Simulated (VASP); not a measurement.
# MnO2 (P4_2/mnm) in VASP: a series of runs, part 2 of 2

VASP 6.6.1. Earlier steps stand in the parts before.

### Step 3. Single point, LDA+U, collinear spin, antiferromagnetic start

Contents of INCAR:

```
SYSTEM = MnO2
PREC     = Accurate       ! precision mode
ENCUT    = 600            ! plane-wave cutoff, eV
EDIFF    = 1E-6           ! SCF threshold, eV
ISMEAR   = 0              ! smearing method
SIGMA    = 0.05           ! smearing width, eV
LREAL    = .False.        ! projectors in reciprocal space
LASPH    = .True.         ! aspherical terms in the spheres
NELM     = 200            ! most SCF steps
ALGO     = Normal         ! electronic algorithm
ISIF     = 2              ! what is computed and relaxed
LWAVE    = .False.        ! write WAVECAR
LCHARG   = .False.        ! write CHGCAR
ISPIN    = 2              ! spin polarisation
MAGMOM   = 2.53 -2.53 -0.01 0.01 -0.01 0.01 ! initial moments
LORBIT   = 11             ! projections on sites
LMAXMIX  = 4              ! l up to which the mixer works
LDAU     = .True.         ! DFT+U
LDAUTYPE = 2            
LDAUL    = 2 -1           ! shell
LDAUU    = 4 0            ! U, eV
LDAUJ    = 0 0          
LDAUPRINT= 1            
GGA      = CA             ! functional
NBANDS   = 38             ! bands
GGA_COMPAT= .False.
```

Contents of KPOINTS:

```
Automatic mesh
0
Gamma
  5 5 8
  0 0 0
```

Contents of POSCAR:

```
MnO2
1.0
    4.3959987700      0.0000000000      0.0000000000
    0.0000000000      4.3959987700      0.0000000000
    0.0000000000      0.0000000000      2.8709991900
Mn O
2 4
Direct
    0.0000000000      0.0000000000      0.0000000000
    0.5000000000      0.5000000000      0.5000000000
    0.3020000000      0.3020000000      0.0000000000
    0.1980000000      0.8020000000      0.5000000000
    0.6980000000      0.6980000000      0.0000000000
    0.8020000000      0.1980000000      0.5000000000
```

Potentials or basis: VASP PAW LDA potentials, release 64 (Mn_pv, O).

Started as:

```
cat potpaw_LDA.64/Mn_pv/POTCAR potpaw_LDA.64/O/POTCAR > POTCAR
mpirun -np 1 vasp_std > vasp.out
```

OUTCAR:

```text
SYSTEM = MnO2
   PREC = Accurate
   ENCUT = 600
   EDIFF = 1E-6
   ISMEAR = 0
   LREAL = .False.
   LASPH = .True.
   NELM = 200
   ISIF = 2
   ISPIN = 2
   LORBIT = 11
   GGA = CA

 ion  position               nearest neighbor table
   1  0.000  0.000  0.000-   3 1.88   5 1.88   4 1.89   6 1.89   4 1.89   6 1.89
   2  0.500  0.500  0.500-   4 1.88   6 1.88   5 1.89   3 1.89   3 1.89   5 1.89
   3  0.302  0.302  0.000-   1 1.88   2 1.89   2 1.89
   4  0.198  0.802  0.500-   2 1.88   1 1.89   1 1.89
   5  0.698  0.698  0.000-   1 1.88   2 1.89   2 1.89
   6  0.802  0.198  0.500-   2 1.88   1 1.89   1 1.89

  LATTYP: Found a simple tetragonal cell.
 ALAT       =     4.3959987700
 C/A-ratio  =     0.6530937200

  Lattice vectors:

 A1 = (   4.3959987700,   0.0000000000,   0.0000000000)
[... 2233 lines left out ...]
      0.00000      0.00000      0.00000        -0.000000      0.000000      0.000000
      2.19800      2.19800      1.43550        -0.000000      0.000000      0.000000
      1.32759      1.32759      0.00000         0.368385      0.368385      0.000000
      0.87041      3.52559      1.43550        -0.368385      0.368385      0.000000
      3.06841      3.06841      0.00000        -0.368385     -0.368385      0.000000
      3.52559      0.87041      1.43550         0.368385     -0.368385      0.000000
 -----------------------------------------------------------------------------------
    total drift:                                0.000000      0.000000      0.000000

  FREE ENERGIE OF THE ION-ELECTRON SYSTEM (eV)
  ---------------------------------------------------
  free  energy   TOTEN  =       -47.1002439790 eV

  energy  without entropy=      -47.1002431556  energy(sigma->0) =      -47.10024357

 total charge

# of ion       s       p       d       tot
------------------------------------------
    1        0.363   6.483   4.865  11.711
    2        0.363   6.483   4.865  11.711
    3        1.551   3.458   0.000   5.009
    4        1.551   3.458   0.000   5.009
    5        1.551   3.458   0.000   5.009
    6        1.551   3.458   0.000   5.009
--------------------------------------------------
tot          6.930  26.797   9.731  43.458

 magnetization (x)

# of ion       s       p       d       tot
------------------------------------------
    1        0.013   0.022   2.831   2.867
    2       -0.013  -0.022  -2.831  -2.867
    3       -0.001  -0.009   0.000  -0.010
    4        0.001   0.009   0.000   0.010
    5       -0.001  -0.009   0.000  -0.010
    6        0.001   0.009   0.000   0.010
--------------------------------------------------
tot          0.000   0.000  -0.000  -0.000
```

OSZICAR:

```text
N       E                     dE             d eps       ncg     rms          rms(c)
DAV:   1     0.663519021139E+03    0.66352E+03   -0.29377E+04  4592   0.176E+03
DAV:   2     0.326416584719E+01   -0.66025E+03   -0.60313E+03  4686   0.502E+02
DAV:   3    -0.593058934274E+02   -0.62570E+02   -0.61103E+02  5034   0.165E+02
DAV:   4    -0.604977576741E+02   -0.11919E+01   -0.11887E+01  5112   0.240E+01
DAV:   5    -0.605088343011E+02   -0.11077E-01   -0.11076E-01  4964   0.244E+00    0.443E+01
DAV:   6    -0.525969631585E+02    0.79119E+01   -0.66659E+01  5478   0.971E+01    0.465E+01
DAV:   7    -0.485439913067E+02    0.40530E+01   -0.37212E+01  4926   0.809E+01    0.201E+01
DAV:   8    -0.472670190096E+02    0.12770E+01   -0.33021E+00  4916   0.196E+01    0.755E+00
DAV:   9    -0.471157379476E+02    0.15128E+00   -0.51091E-01  5692   0.129E+01    0.368E+00
DAV:  10    -0.470986019111E+02    0.17136E-01   -0.29449E-01  5046   0.597E+00    0.135E+00
DAV:  11    -0.470998377652E+02   -0.12359E-02   -0.17406E-02  5040   0.116E+00    0.408E-01
DAV:  12    -0.471002068769E+02   -0.36911E-03   -0.10088E-03  5182   0.307E-01    0.132E-01
DAV:  13    -0.471002299978E+02   -0.23121E-04   -0.90674E-05  5078   0.868E-02    0.571E-02
DAV:  14    -0.471002430759E+02   -0.13078E-04   -0.25404E-05  5160   0.447E-02    0.254E-02
DAV:  15    -0.471002439790E+02   -0.90311E-06   -0.77509E-06  5154   0.253E-02
   1 F= -.47100244E+02 E0= -.47100244E+02  d E =-.823459E-06  mag=     0.0000
```

It took 3 min on 1 thread of Oxide Virtual Turin-like, shared host; peak memory 0.2 GiB.

Results:

```
Free energy                                           : -47.1002 eV
Pressure                                              : -7.4 GPa
Largest force                                         : 0.521 eV/Å
Band gap on the k mesh                                : 0.24 eV
Net moment                                            : 0.00 μB per cell
Site moments                                          : Mn +2.87, -2.87; O -0.01, +0.01 (each value once) μB
Valence electrons inside the program's atomic spheres : Mn 11.71; O 5.01
```

Forces in eV/Å, atoms in the order of the input:
```
Mn   0.000  0.000  0.000
Mn   0.000  0.000  0.000
O    0.368  0.368  0.000
O   -0.368  0.368  0.000
O   -0.368 -0.368  0.000
O    0.368 -0.368  0.000
```

Levels at points of the mesh, in eV from the valence-band top:
Spin up:
```tsv
k point	band 22	band 23	band 24	band 25	band 26	band 27	band 28	band 29
(0.00, 0.00, 0.00)	-1.25	-0.72	-0.67	0.00	0.24	1.12	1.99	2.94
(0.00, 0.00, 0.50)	-2.84	-2.02	-1.21	-0.39	1.46	1.74	2.43	2.45
```
Spin down:
```tsv
k point	band 21	band 22	band 23	band 24	band 25	band 26	band 27	band 28	band 29	band 30
(0.00, 0.00, 0.00)	-2.52	-1.25	-0.72	-0.67	0.00	0.24	1.12	1.99	2.94	3.51
(0.00, 0.00, 0.50)	-2.90	-2.84	-2.02	-1.21	-0.39	1.46	1.74	2.43	2.45	3.07
```

Eigenvalues of the final occupation matrices:
| site | spin | trace | eigenvalues |
| --- | --- | --- | --- |
| site 1 d | 1 | 3.87 | 0.49 0.50 0.96 0.96 0.96 |
| site 1 d | 2 | 1.03 | 0.07 0.13 0.15 0.33 0.34 |
| site 2 d | 1 | 1.03 | 0.07 0.13 0.15 0.33 0.34 |
| site 2 d | 2 | 3.87 | 0.49 0.50 0.96 0.96 0.96 |

Caveat: the cell stands under tension.
